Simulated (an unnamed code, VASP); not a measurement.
# CsCl: VASP beside the unnamed code

File INCAR:

```
SYSTEM = CsCl
PREC = Accurate ; ENCUT = 500
EDIFF = 1E-6 ; ISMEAR = 0
SIGMA = 0.05 ; LREAL = .FALSE.
LASPH = .TRUE. ; NELM = 120
ALGO = Normal ; ISIF = 2
LWAVE = .FALSE. ; LCHARG = .FALSE.
GGA = PS ; NBANDS = 15
GGA_COMPAT = .FALSE.
```

KPOINTS

```
Automatic mesh
0
G
  6 6 6
  0 0 0
```

Contents of POSCAR:

```
CsCl
1.0
    0.0000000000      3.3696000000      3.7908000000
    3.3696000000      0.0000000000      3.7908000000
    3.3696000000      3.3696000000      0.0000000000
Cs Cl
1 1
Direct
    0.0000000000      0.0000000000      0.0000000000
    0.5000000000      0.5000000000      0.5000000000
```

Input for the unnamed code:

```yaml
crystal:
  lattice:
    - [0.0, 3.3696, 3.7908]
    - [3.3696, 0.0, 3.7908]
    - [3.3696, 3.3696, 0.0]
  atoms:
    - { symbol: Cs, position: [0.0, 0.0, 0.0] }
    - { symbol: Cl, position: [0.5, 0.5, 0.5] }
basis:
  ecutwfc: 420
kpoints:
  mp_grid: { grid: [6, 6, 6] }
hamiltonian:
  xc: pbesol
scf:
  occupations: { method: gaussian, width: 0.05 }
output:
  forces: true
  stress: true
  eigenvalues: true
```

Change from the starting cell: strain -0.040 along x and y, +0.080 along z, atoms carried along.

Alike in both runs: task single point; functional PBEsol; k mesh 6 × 6 × 6; occupations gaussian, width 0.05 eV; no spin polarisation.

|  | VASP | unnamed code |
| --- | --- | --- |
| version | VASP 6.6.1 | unnamed code |
| potentials or method | VASP PAW PBE potentials, release 64 (Cs_sv, Cl), cutoff 500 eV | scalar-relativistic, plane waves, PAW |
| valence electrons in the cell | 16 | 16 |

The unnamed code gave:

- gap on the k mesh at the Fermi level (eV): 4.62
- least direct gap on the mesh (eV): 4.69
- pressure (GPa): -0.1
- traceless stress, the component that is largest in VASP (GPa): -1.34

Estimate VASP's values.

gap on the k mesh at the Fermi level (eV): 4.60; least direct gap on the mesh (eV): 4.67; pressure (GPa): -0.1; traceless stress, the component that is largest in VASP (GPa): -1.39.

VASP's potentials were made for PBE, not for PBEsol.

Neither program's run includes spin-orbit coupling.
